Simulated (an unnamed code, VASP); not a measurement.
Two plane-wave programs on SiNi2

```
CELL_PARAMETERS angstrom
4.03093 0.00000 0.00000
-2.01547 3.49089 0.00000
0.00000 0.00000 6.85284
ATOMIC_POSITIONS crystal
Si 0.33333 0.66667 0.00000
Si 0.66667 0.33333 0.00000
Ni 0.33333 0.66667 0.32887
Ni 0.33333 0.66667 0.67113
Ni 0.66667 0.33333 0.67113
Ni 0.66667 0.33333 0.32887
```

Alike in both runs: functional PBE; k mesh 12 × 12 × 6; occupations gaussian, width 0.1 eV; no spin polarisation.

The unnamed code relaxed the structure, and its values are those at the end. VASP's run is a single point on that final structure, the one shown.

```csv
,VASP,unnamed code
version,VASP 6.6.1,unnamed code
potentials or method,"VASP PAW PBE potentials, release 64 (Si, Ni)","scalar-relativistic, plane waves, PAW"
plane-wave cutoff (eV),600,420
valence electrons in the cell,48,80
```

```csv
,VASP,unnamed code,unnamed code less VASP
gap on the k mesh at the Fermi level (eV),none,none,-
pressure (GPa),0.0,0.0,-0.01
rms of the force components (eV/Å),0.004,0.002,-0.0020
```

A gap of «none» marks a metal or a gap that the smearing closes. With one functional, cell and mesh, what is left measures potentials, basis and numerics. VASP's potentials hold 48 valence electrons a cell and the unnamed code's 80, so a difference there can come from the potentials and not from the codes.

How long it took:

- unnamed code: 16 s of wall time on 1 thread of an AMD EPYC 9R45 (Zen 5), started by `dft run input.yaml --threads 1 --pin off --max-ram 2560MiB --backend cpu --events-out ev --progress --plain --runs-dir out`.

Each run was timed once on a shared host, so it is rough. The unnamed code's time covers its whole relaxation, of 2 steps. The unnamed code was a development build. These times show the scale of the cost.
